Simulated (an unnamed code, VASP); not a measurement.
## Two plane-wave programs on InGaP2

POSCAR

```
InGaP2
1.0
    4.0043302166      0.0000000000      0.0000000000
    0.0000000000      4.0043302166      0.0000000000
    0.0000000000      0.0000000000      5.7125965215
Ga P In
1 2 1
Direct
    0.0000000000      0.0000000000      0.0000000000
    0.0000000000      0.5000000000      0.2286480191
    0.5000000000      0.0000000000      0.7713519809
    0.5000000000      0.5000000000      0.5000000000
```

Contents of INCAR.step1:

```
SYSTEM = InGaP2
  ALGO = Normal
  EDIFF = 1E-5
  ENCUT = 550
  GGA = PE
  GGA_COMPAT = .False.
  ISMEAR = 0
  LASPH = .True.
  LCHARG = .False.
  LREAL = .False.
  LWAVE = .True.
  NBANDS = 26
  NELM = 120
  PREC = Accurate
  SIGMA = 0.01
```

Contents of INCAR.step2:

```
SYSTEM = InGaP2
  ALGO = Normal
  EDIFF = 1E-6
  ENCUT = 550
  GGA_COMPAT = .False.
  ISIF = 2
  ISMEAR = 0
  ISTART = 1
  LASPH = .True.
  LCHARG = .False.
  LMIXTAU = .True.
  LREAL = .False.
  LWAVE = .False.
  METAGGA = R2SCAN
  NBANDS = 26
  NELM = 120
  PREC = Accurate
  SIGMA = 0.01
```

File KPOINTS:

```
k-points
0
Gamma
  6 6 4
  0 0 0
```

Input for the unnamed code:

```yaml
crystal:
  lattice:
    - [4.0043302166, 0.0, 0.0]
    - [0.0, 4.0043302166, 0.0]
    - [0.0, 0.0, 5.7125965215]
  atoms:
    - { symbol: Ga, position: [0.0, 0.0, 0.0] }
    - { symbol: P, position: [0.0, 0.5, 0.2286480191] }
    - { symbol: In, position: [0.5, 0.5, 0.5] }
    - { symbol: P, position: [0.5, 0.0, 0.7713519809] }
kpoints:
  mp_grid: { grid: [6, 6, 4] }
  band_path:
    path:
      - [0.0, 0.0, 0.0]
      - [0.0, 0.5, 0.0]
      - [0.5, 0.5, 0.0]
      - [0.0, 0.0, 0.5]
      - [0.0, 0.5, 0.5]
      - [0.5, 0.5, 0.5]
    npoints: 1
hamiltonian:
  xc: r2scan
scf:
  occupations: { method: fixed }
  n_extra_bands: 5
output:
  forces: true
  stress: true
  eigenvalues: true
```

Alike in both runs: task single point; functional r2SCAN; k mesh 6 × 6 × 4; no spin polarisation.

|  | VASP | unnamed code |
| --- | --- | --- |
| version | VASP 6.6.1 | unnamed code |
| potentials or method | VASP PAW PBE potentials, release 64 (Ga_d, P, In_d) | plane waves, PAW |
| plane-wave cutoff (eV) | 550 | 500 |
| occupations | gaussian, width 0.01 eV | fixed |
| valence electrons in the cell | 36 | 36 |

VASP gave:

| Item | Value |
| --- | --- |
| gap on the k mesh at the Fermi level (eV) | 1.35 |
| pressure (GPa) | -0.1 |
| rms of the force components (eV/Å) | 0.004 |

Problem. What did the unnamed code give for the same quantities?

Solution. gap on the k mesh at the Fermi level (eV): 1.36; pressure (GPa): 0.0; rms of the force components (eV/Å): 0.000.

VASP's potentials were made for PBE, not for r2SCAN.

Cost of the runs:

- unnamed code: 11 s of wall time on 2 threads of an Arm Neoverse V1, started by `dft run input.yaml --threads 2 --pin off --max-ram 2764MiB --backend cpu --events-out ev --progress --plain --runs-dir out`.

Each run was timed once on a shared host, so it is rough. A run may also have computed things that aren't shown. The unnamed code was a development build.
